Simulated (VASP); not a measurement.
# SiF2 (P4/nmm) in VASP: single point with PBE

Aim: the single point of SiF2 with PBE.

Everything below comes from runs of VASP 6.6.1. Logs are shortened: lines on timing, memory, paths and dates and some standing lists are left out, and cuts for length are marked.

### Step 1. The cell of the first run

Symmetry: P4/nmm, No. 129, tetragonal system. Conventional cell: a = 3.417 Å, b = 3.417 Å, c = 6.380 Å, α = 90.00°, β = 90.00°, γ = 90.00°. Si (site symmetry 4mm) has 9 F at 2.24 to 2.83 Å within 3.0 Å. Within 3.0 Å of F (site symmetry -4m2) lie 4 Si at 2.24 Å and 8 F at 2.42 to 2.71 Å. Within 3.6 Å of F (site symmetry 4mm) lie 6 Si at 2.50 to 3.55 Å and 12 F at 2.71 to 3.42 Å.

The cell was generated, and may not be a known phase.

### Step 2. Single point, PBE

The input, INCAR:

```
SYSTEM = SiF2
ALGO = Normal
EDIFF = 1E-6
ENCUT = 600
GGA = PE
GGA_COMPAT = .FALSE.
ISIF = 2
ISMEAR = 0
LASPH = .TRUE.
LCHARG = .TRUE.
LELF = .TRUE.
LREAL = .FALSE.
LVHAR = .TRUE.
LWAVE = .FALSE.
NBANDS = 27
NELM = 120
PREC = Accurate
SIGMA = 0.2
```

The input, KPOINTS:

```
k-points
0
G
  5 5 3
  0 0 0
```

The input, POSCAR:

```
SiF2
1.0
    3.4173999670      0.0000000000      0.0000000000
    0.0000000000      3.4173999670      0.0000000000
    0.0000000000      0.0000000000      6.3801652374
Si F
2 4
Direct
    0.0000000000      0.5000000000      0.7727229586
    0.5000000000      0.0000000000      0.2272770414
    0.0000000000      0.0000000000      0.0000000000
    0.5000000000      0.5000000000      0.0000000000
    0.0000000000      0.5000000000      0.3294195894
    0.5000000000      0.0000000000      0.6705804106
```

Potentials or basis: VASP PAW PBE potentials, release 64 (Si, F).

Started as:

```sh
$ cat potpaw_PBE.64/Si/POTCAR potpaw_PBE.64/F/POTCAR > POTCAR
$ mpirun -np 1 vasp_std > vasp.out
```

OUTCAR:

```text
SYSTEM = SiF2
   EDIFF = 1E-6
   ENCUT = 600
   GGA = PE
   ISIF = 2
   ISMEAR = 0
   LASPH = .TRUE.
   LREAL = .FALSE.
   NELM = 120
   PREC = Accurate

 ion  position               nearest neighbor table
   1  0.000  0.500  0.773-   3 2.24   4 2.24   3 2.24   4 2.24   6 2.50   6 2.50   6 2.50   6 2.50

   2  0.500  0.000  0.227-   3 2.24   4 2.24   4 2.24   3 2.24   5 2.50   5 2.50   5 2.50   5 2.50

   3  0.000  0.000  0.000-   1 2.24   2 2.24   1 2.24   2 2.24
   4  0.500  0.500  0.000-   1 2.24   2 2.24   2 2.24   1 2.24
   5  0.000  0.500  0.329-   2 2.50   2 2.50   2 2.50   2 2.50
   6  0.500  0.000  0.671-   1 2.50   1 2.50   1 2.50   1 2.50

  LATTYP: Found a simple tetragonal cell.
 ALAT       =     3.4173999670
 C/A-ratio  =     1.8669647390

  Lattice vectors:

 A1 = (   3.4173999670,   0.0000000000,   0.0000000000)
 A2 = (   0.0000000000,   3.4173999670,   0.0000000000)
 A3 = (   0.0000000000,   0.0000000000,   6.3801652374)

Analysis of symmetry for initial positions (statically):
=====================================================================
 Subroutine PRICEL returns:
 Original cell was already a primitive cell.

 Routine SETGRP: Setting up the symmetry group for a
 simple tetragonal supercell.

 Subroutine GETGRP returns: Found 16 space group operations
 (whereof  8 operations were pure point group operations)
 out of a pool of 16 trial point group operations.

The static configuration has the point symmetry D_2d.
 The point group associated with its full space group is D_4h.

Analysis of symmetry for dynamics (positions and initial velocities):
=====================================================================
 Subroutine PRICEL returns:
 Original cell was already a primitive cell.

 Routine SETGRP: Setting up the symmetry group for a
 simple tetragonal supercell.

 Subroutine GETGRP returns: Found 16 space group operations
 (whereof  8 operations were pure point group operations)
 out of a pool of 16 trial point group operations.

The dynamic configuration has the point symmetry D_2d.
 The point group associated with its full space group is D_4h.

 Subroutine INISYM returns: Found 16 space group operations
 (whereof  8 operations are pure point group operations),
 and found     1 'primitive' translations

----------------------------------------------------------------------------------------

                                     Primitive cell

  volume of cell :      74.5115

  direct lattice vectors                    reciprocal lattice vectors
     3.417399967  0.000000000  0.000000000     0.292620123  0.000000000  0.000000000
     0.000000000  3.417399967  0.000000000     0.000000000  0.292620123  0.000000000
     0.000000000  0.000000000  6.380165237     0.000000000  0.000000000  0.156735753

  length of vectors
     3.417399967  3.417399967  6.380165237     0.292620123  0.292620123  0.156735753

  position of ions in fractional coordinates (direct lattice)
     0.000000000  0.500000000  0.772722959
     0.500000000  0.000000000  0.227277041
     0.000000000  0.000000000  0.000000000
     0.500000000  0.500000000  0.000000000
     0.000000000  0.500000000  0.329419589
     0.500000000  0.000000000  0.670580411

  ion indices of the primitive-cell ions
   primitive index   ion index
                 1           1
                 2           2
                 3           3
                 4           4
                 5           5
                 6           6

----------------------------------------------------------------------------------------

 KPOINTS: k-points

Automatic generation of k-mesh.
 Grid dimensions read from file:
 generate k-points for:    5    5    3

 Generating k-lattice:

  Cartesian coordinates                     Fractional coordinates (reciprocal lattice)
     0.058524025  0.000000000  0.000000000     0.200000000  0.000000000  0.000000000
     0.000000000  0.058524025  0.000000000     0.000000000  0.200000000  0.000000000
     0.000000000  0.000000000  0.052245251     0.000000000  0.000000000  0.333333333

  Length of vectors
     0.058524025  0.058524025  0.052245251

  Shift w.r.t. Gamma in fractional coordinates (k-lattice)
     0.000000000  0.000000000  0.000000000

 Subroutine IBZKPT returns following result:
 ===========================================

 Found     12 irreducible k-points:

 Following reciprocal coordinates:
            Coordinates               Weight
  0.000000  0.000000  0.000000      1.000000
  0.200000  0.000000  0.000000      4.000000
  0.400000  0.000000  0.000000      4.000000
  0.200000  0.200000  0.000000      4.000000
  0.400000  0.200000  0.000000      8.000000
  0.400000  0.400000  0.000000      4.000000
  0.000000  0.000000  0.333333      2.000000
  0.200000  0.000000  0.333333      8.000000
  0.400000  0.000000  0.333333      8.000000
  0.200000  0.200000  0.333333      8.000000
  0.400000  0.200000  0.333333     16.000000
  0.400000  0.400000  0.333333      8.000000
   k-points           NKPTS =     12   k-points in BZ     NKDIM =     12   number of bands    NBANDS=     27
   number of dos      NEDOS =    301   number of ions     NIONS =      6
   total plane-waves  NPLWV =  42336
   dimension x,y,z NGX =    28 NGY =   28 NGZ =   54
   dimension x,y,z NGXF=    56 NGYF=   56 NGZF=  108
   ions per type =               2   4
   NGX,Y,Z   is equivalent  to a cutoff of  13.62, 13.62, 14.07 a.u.
   NGXF,Y,Z  is equivalent  to a cutoff of  27.24, 27.24, 28.14 a.u.
 SYSTEM =  SiF2
   PREC   = accura    normal or accurate (medium, high low for compatibility)
   ISTART =      0    job   : 0-new  1-cont  2-samecut
   ICHARG =      2    charge: 1-file 2-atom 10-const
   ISPIN  =      1    spin polarized calculation?
   LNONCOLLINEAR =      F non collinear calculations
   LSORBIT =      F    spin-orbit coupling
   LASPH  =      T    aspherical Exc in radial PAW
   ENCUT  =  600.0 eV  44.10 Ry    6.64 a.u.   6.83  6.83 12.74*2*pi/ulx,y,z
   NELM   =    120;   NELMIN=  2; NELMDL= -5     # of ELM steps
   EDIFF  = 0.1E-05   stopping-criterion for ELM
   LREAL  =      F    real-space projection
   EDIFFG = 0.1E-04   stopping-criterion for IOM
   NSW    =      0    number of steps for IOM
   IBRION =     -1    ionic relax: 0-MD 1-quasi-New 2-CG
   NFREE  =      0    steps in history (QN), initial steepest desc. (CG)
   ISIF   =      2    stress and relaxation
   ISYM   =      2    0-nonsym 1-usesym 2-fastsym
   POTIM  = 0.5000    time-step for ionic-motion
   TEBEG  =    0.0;   TEEND  =   0.0 temperature during run
   PSTRESS=    0.0 pullay stress
   NELECT =      36.0000    total number of electrons
   NUPDOWN=      -1.0000    fix difference up-down
   EMIN   =  10.00;   EMAX   =-10.00  energy-range for DOS
   EFERMI =   0.00;   METHOD = LEGACY
   ISMEAR =     0;   SIGMA  =   0.20  broadening in eV -4-tet -1-fermi 0-gaus
   EFERMI_NEDOS =   21; number of points for ismear=-14 and -15
   IALGO  =     38    algorithm
   IMIX   =      4    mixing-type and parameters
     AMIX     =   0.40;   BMIX     =  1.00
     AMIX_MAG =   1.60;   BMIX_MAG =  1.00
  volume/ion in A,a.u.               =      12.42        83.80
  Fermi-wavevector in a.u.,A,eV,Ry     =   1.284600  2.427541 22.452285  1.650196
  Thomas-Fermi vector in A             =   2.416784
   LORBIT       =      0    0 simple, 1 ext, 2 COOP (PROOUT), +10 PAW based schemes
   GGA     = PE    functional components
   LHFCALC =     F    Hartree Fock is set to
   AEXX    =    0.0000 exact exchange contribution
   IVDW    =     0    specifies the selected vdW correction
   LEPSILON=     F    determine dielectric tensor
   LRPA    =     F    only Hartree local field effects (RPA)
 non-spin polarized calculation
 Gauss-broadening in eV      SIGMA  =   0.20
  energy-cutoff  :      600.00
  volume of cell :       74.51
 maximum number of plane-waves:      2506
 NGX is ok and might be reduce to    28
   NGX = 13   NGY = 13   NGZ = 25

 number of electron      35.9999961 magnetization

 Free energy of the ion-electron system (eV)
  ---------------------------------------------------
  ext. energy  EPLUGINS =         0.00000000
  ---------------------------------------------------
  free energy    TOTEN  =       -27.14768847 eV

  energy without entropy =      -27.14768847  energy(sigma->0) =      -27.14768847

 E-fermi :   4.0976     XC(G=0): -10.0497

 val. band max:        3.1735784508   @ k =   0.4000   0.0000   0.0000
 cond. band min:       6.2109900447   @ k =   0.4000   0.0000   0.3333
 fundamental gap:      3.0374115939
 Fermi energy:         4.0976111805

 k-point     1 :       0.0000    0.0000    0.0000
  band No.  band energies     occupation
      1     -21.2015      2.00000
      2     -19.5876      2.00000
      3     -18.4190      2.00000
      4     -18.3340      2.00000
      5      -5.2548      2.00000
      6      -3.2835      2.00000
[... 19 lines left out ...]
     26      13.9965      0.00000
     27      14.1055      0.00000

 k-point     2 :       0.2000    0.0000    0.0000
  band No.  band energies     occupation
      1     -21.0460      2.00000
      2     -19.7353      2.00000
      3     -18.3860      2.00000
      4     -18.3176      2.00000
      5      -5.2008      2.00000
      6      -3.2035      2.00000
[... 19 lines left out ...]
     26      14.4235      0.00000
     27      14.4371      0.00000

 k-point     3 :       0.4000    0.0000    0.0000
  band No.  band energies     occupation
      1     -20.6371      2.00000
      2     -20.1335      2.00000
      3     -18.3239      2.00000
      4     -18.2979      2.00000
      5      -4.8874      2.00000
      6      -4.0560      2.00000
[... 234 lines left out ...]
      1     -20.5595      2.00000
      2     -20.1484      2.00000
      3     -18.3210      2.00000
      4     -18.2685      2.00000
      5      -4.9669      2.00000
      6      -4.2652      2.00000
[... 19 lines left out ...]
     26      14.8483      0.00000
     27      15.7456      0.00000

 k-point    12 :       0.4000    0.4000    0.3333
  band No.  band energies     occupation
      1     -20.3834      2.00000
      2     -20.2237      2.00000
      3     -18.2773      2.00000
      4     -18.2567      2.00000
      5      -5.1866      2.00000
      6      -4.9174      2.00000
[... 19 lines left out ...]
     26      14.4744      0.00000
     27      15.1071      0.00000

------------------------ aborting loop because EDIFF is reached ----------------------------------------

  FORCE on cell =-STRESS in cart. coord.  units (eV):
  Direction    XX          YY          ZZ          XY          YZ          ZX
  --------------------------------------------------------------------------------------
  -------------------------------------------------------------------------------------
  Total       -0.0359701     -0.0359701     -0.3001935      0.0000000     -0.0000000      0.0000000
  in kB       -0.7734429     -0.7734429     -6.4548812      0.0000000     -0.0000000      0.0000000
  external PRESSURE =      -2.6672557 kB  Pullay stress =       0.0000000 kB

 VOLUME and BASIS-vectors are now :
 -----------------------------------------------------------------------------
  energy-cutoff  :      600.00
  volume of cell :       74.51
      direct lattice vectors                 reciprocal lattice vectors
     3.417399967  0.000000000  0.000000000     0.292620123  0.000000000  0.000000000
     0.000000000  3.417399967  0.000000000     0.000000000  0.292620123  0.000000000
     0.000000000  0.000000000  6.380165237     0.000000000  0.000000000  0.156735753

 POSITION                                       TOTAL-FORCE (eV/Angst)
 -----------------------------------------------------------------------------------
      0.00000      1.70870      4.93010        -0.000000      0.000000     -0.004363
      1.70870      0.00000      1.45007        -0.000000      0.000000      0.004363
      0.00000      0.00000      0.00000        -0.000000     -0.000000      0.000000
      1.70870      1.70870      0.00000        -0.000000      0.000000      0.000000
      0.00000      1.70870      2.10175         0.000000      0.000000      0.006874
      1.70870      0.00000      4.27841        -0.000000      0.000000     -0.006874
 -----------------------------------------------------------------------------------
    total drift:                                0.000000      0.000000      0.000000

  FREE ENERGIE OF THE ION-ELECTRON SYSTEM (eV)
  ---------------------------------------------------
  free  energy   TOTEN  =       -27.1476884734 eV

  energy  without entropy=      -27.1476884734  energy(sigma->0) =      -27.14768847
```

It took 29 s on 1 thread of Intel Xeon (Emerald Rapids), shared host; peak memory 0.19 GiB.

What came out:

```
Free energy            : -27.1477 eV
Pressure               : -0.3 GPa
Largest force          : 0.007 eV/Å
Band gap on the k mesh : 3.04 eV (least direct gap 3.10 eV)
```

Forces on the atoms (eV/Å):
```
Si   0.000  0.000 -0.004
Si   0.000  0.000  0.004
F    0.000  0.000  0.000
F    0.000  0.000  0.000
F    0.000  0.000  0.007
F    0.000  0.000 -0.007
```

A k mesh can miss the band edges.
